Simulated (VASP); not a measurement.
SnAs2, 3 atoms in the cell. It takes space group F-43m (No. 216, cubic). The conventional cell has a = 6.908 Å, b = 6.908 Å, c = 6.908 Å, α = 90.00°, β = 90.00°, γ = 90.00°. Sn (site symmetry -43m) has 10 As at 2.99 to 3.45 Å within 3.9 Å. As (site symmetry -43m) has 4 As at 2.99 Å and 6 Sn at 3.45 Å within 3.9 Å. As (site symmetry -43m) has 4 Sn at 2.99 Å and 4 As at 2.99 Å within 3.9 Å. The cell was generated, and may not be a known phase.

* Program: VASP 6.6.1
* Task: single point
* Functional: PBE
* Potentials or basis: VASP PAW PBE potentials, release 64 (Sn_d, As)
* Cutoff: 520 eV
* k mesh: 4 × 4 × 4
* Occupations: gaussian, width 0.1 eV
* Spin: no spin polarisation
* Dipole correction: no
* Further INCAR settings: ALGO = Normal; EDIFF = 1e-06; NBANDS = 19

Potentials or basis: VASP PAW PBE potentials, release 64 (Sn_d, As).

Run with:

```console
$ cat potpaw_PBE.64/Sn_d/POTCAR potpaw_PBE.64/As/POTCAR > POTCAR
$ mpirun -np 1 vasp_std > vasp.out
```

Hardware: 1 thread of Intel(R) Xeon(R) 6975P-C (Granite Rapids), with other jobs on the host.

Estimate the wall time of this run.

Run time: 8.8 s on 1 thread of Intel(R) Xeon(R) 6975P-C (Granite Rapids), with other jobs on the host, peak memory 0.2 GiB. Counts: scf iterations 13, k points 8.
